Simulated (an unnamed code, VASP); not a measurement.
One calculation of WS, two programs

```xyz
2
Lattice="0.0000 2.9747 2.9747 2.9747 0.0000 2.9747 2.9747 2.9747 0.0000" Properties=species:S:1:pos:R:3 pbc="T T T"
W     0.0000    0.0000    0.0000
S     1.4874    1.4874    1.4874
```

Alike in both runs: task relaxation of cell and atoms; functional PBE; k mesh 12 × 12 × 12; occupations gaussian, width 0.1 eV; no spin polarisation; Hubbard terms W d U = 6.2 eV.

|  | VASP | unnamed code |
| --- | --- | --- |
| version | VASP 6.6.1 | unnamed code |
| potentials or method | VASP PAW PBE potentials, release 64 (W_sv, S) | scalar-relativistic, plane waves, PAW |
| plane-wave cutoff (eV) | 600 | 420 |
| valence electrons in the cell | 20 | 20 |

The unnamed code gave:

- relaxed volume (Å³/atom): 24.29
- relaxed length of the cell vector where the two differ most in proportion (Å): 4.096

Problem. Estimate VASP's values.

Solution. Relaxed volume (Å³/atom): 19.98; relaxed length of the cell vector where the two differ most in proportion (Å): 3.838.

The programs project onto different local orbitals, so the same U acts differently, and such runs can settle in different states.

Neither program's run includes spin-orbit coupling. Noted on VASP's run: the volume moved by over 15 %.

Run times:

- unnamed code: 28 s of wall time on 1 thread of an Arm Neoverse V2, started by `dft run input.yaml --threads 1 --pin off --max-ram 2560MiB --backend cpu --events-out ev --progress --plain --runs-dir out`.

Each run was timed once on a shared host, so it is rough. The unnamed code's time covers its whole relaxation, of 5 steps. The unnamed code was a development build.
